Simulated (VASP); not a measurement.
A run of VASP 6.6.1 is set up as follows.

File INCAR:

```
ALGO = Normal
EDIFF = 1E-6
ENCUT = 500
GGA = PE
GGA_COMPAT = False
ISIF = 2
ISMEAR = 0
LASPH = True
LCHARG = False
LREAL = False
LWAVE = False
NBANDS = 18
NELM = 120
PREC = Accurate
SIGMA = 0.1
```

KPOINTS

```
k-points
0
Gamma
  6 6 6
```

POSCAR

```
SrB3
1.0
    3.8358332158      0.0000000000      0.0000000000
    0.0000000000      3.8358332158      0.0000000000
    0.0000000000      0.0000000000      3.8358332158
Sr B
1 3
Direct
    0.0000000000      0.0000000000      0.0000000000
    0.0000000000      0.5000000000      0.5000000000
    0.5000000000      0.0000000000      0.5000000000
    0.5000000000      0.5000000000      0.0000000000
```

Potentials or basis: VASP PAW PBE potentials, release 64 (Sr_sv, B).

The run is started by

```console
$ cat potpaw_PBE.64/Sr_sv/POTCAR potpaw_PBE.64/B/POTCAR > POTCAR
$ mpirun -np 1 vasp_std > vasp.out
```

Q: What does it give for the pressure?

A: 0.5 GPa.

Q: Predict the band gap on the k mesh.

A: Zero (an odd number of electrons rules out a gap without spin polarisation).

The PBE single point behind this (4 atoms in its input) needed 9.3 s of wall time on one MPI rank of AMD EPYC 9R14 (Zen 4). The host was shared, so the time is rough.
